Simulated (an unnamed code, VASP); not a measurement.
## Two plane-wave programs on CuPt6

```
CELL_PARAMETERS angstrom
7.19463 0.00000 0.00000
-3.59732 6.23073 0.00000
0.00000 0.00000 2.61843
ATOMIC_POSITIONS crystal
Cu 0.00000 0.00000 0.50000
Pt 0.79058 0.20942 0.50000
Pt 0.79058 0.58116 0.50000
Pt 0.41884 0.20942 0.50000
Pt 0.20942 0.79058 0.50000
Pt 0.20942 0.41884 0.50000
Pt 0.58116 0.79058 0.50000
```

Alike in both runs: functional PBE; k mesh 6 × 6 × 4; occupations gaussian, width 0.1 eV; no spin polarisation.

The unnamed code relaxed the structure, and its values are those at the end. VASP's run is a single point on that final structure, the one shown.

|  | VASP | unnamed code |
| --- | --- | --- |
| version | VASP 6.6.1 | unnamed code |
| potentials or method | VASP PAW PBE potentials, release 64 (Cu_sv_GW, Pt_sv_GW) | scalar-relativistic, plane waves, PAW |
| plane-wave cutoff (eV) | 820 | 420 |
| valence electrons in the cell | 127 | 127 |

The unnamed code gave:

- gap on the k mesh at the Fermi level (eV): none
- pressure (GPa): 0.0

Problem. Estimate VASP's values.

Solution. gap on the k mesh at the Fermi level (eV): none; pressure (GPa): -0.3.

A gap of «none» marks a metal or a gap that the smearing closes.

The k mesh is coarse, so the values compare programs but aren't converged. Neither program's run includes spin-orbit coupling.

Time and hardware:

- unnamed code: 7.1 min of wall time on 1 thread of an Intel Xeon Platinum 8375C (Ice Lake), started by `dft run input.yaml --threads 1 --pin off --max-ram 2560MiB --backend cpu --events-out ev --progress --plain --runs-dir out`.

Each run was timed once on a host shared with other jobs, which can slow it. The unnamed code's time covers its whole relaxation, of 30 steps. The unnamed code was a development build. These times show the scale of the cost.
